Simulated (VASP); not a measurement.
Here is a VASP 6.6.1 calculation.

Contents of POSCAR:

```
MgSe
1.0
    0.0000000000      2.9646519601      2.9646519601
    2.9646519601      0.0000000000      2.9646519601
    2.9646519601      2.9646519601      0.0000000000
Mg Se
1 1
Direct
    0.0000000000      0.0000000000      0.0000000000
    0.2500000000      0.2500000000      0.2500000000
```

File INCAR.step1:

```
SYSTEM = MgSe
PREC = Accurate ; ENCUT = 520
EDIFF = 1E-5 ; ISMEAR = 0
SIGMA = 0.01 ; LREAL = .False.
LASPH = .True. ; NELM = 120
ALGO = Normal ; ISIF = 2
LWAVE = .True. ; LCHARG = .False.
NBANDS = 11 ; GGA = PE
GGA_COMPAT = .False.
```

Contents of INCAR.step2:

```
SYSTEM = MgSe
PREC = Accurate ; ENCUT = 520
EDIFF = 1E-6 ; ISMEAR = 0
SIGMA = 0.01 ; LREAL = .False.
LASPH = .True. ; NELM = 120
ALGO = Normal ; ISIF = 2
LWAVE = .False. ; LCHARG = .False.
GGA = PE ; LHFCALC = .True.
HFSCREEN = 0.2079 ; PRECFOCK = Normal
NBANDS = 11 ; ISTART = 1
GGA_COMPAT = .False.
```

KPOINTS

```
regular mesh
0
Gamma
  6 6 6
  0 0 0
```

Potentials or basis: VASP PAW PBE potentials, release 64 (Mg, Se).

Launch:

```console
$ cat potpaw_PBE.64/Mg/POTCAR potpaw_PBE.64/Se/POTCAR > POTCAR
$ cp INCAR.step1 INCAR
$ mpirun -np 1 vasp_std > vasp.out
$ cp INCAR.step2 INCAR
$ mpirun -np 1 vasp_std > vasp.out
```

Task: Estimate the pressure.

Result: 0.4 GPa.

Task: Predict the band gap on the k mesh.

Result: 3.65 eV.

Caveat: the PAW data sets were made with another functional, which shifts forces and pressure a little.

Timing: the HSE06 single point behind this (2 atoms in its input) needed 24 min (wall time) on one MPI rank of virtual AMD Turin. The host was shared with other jobs.
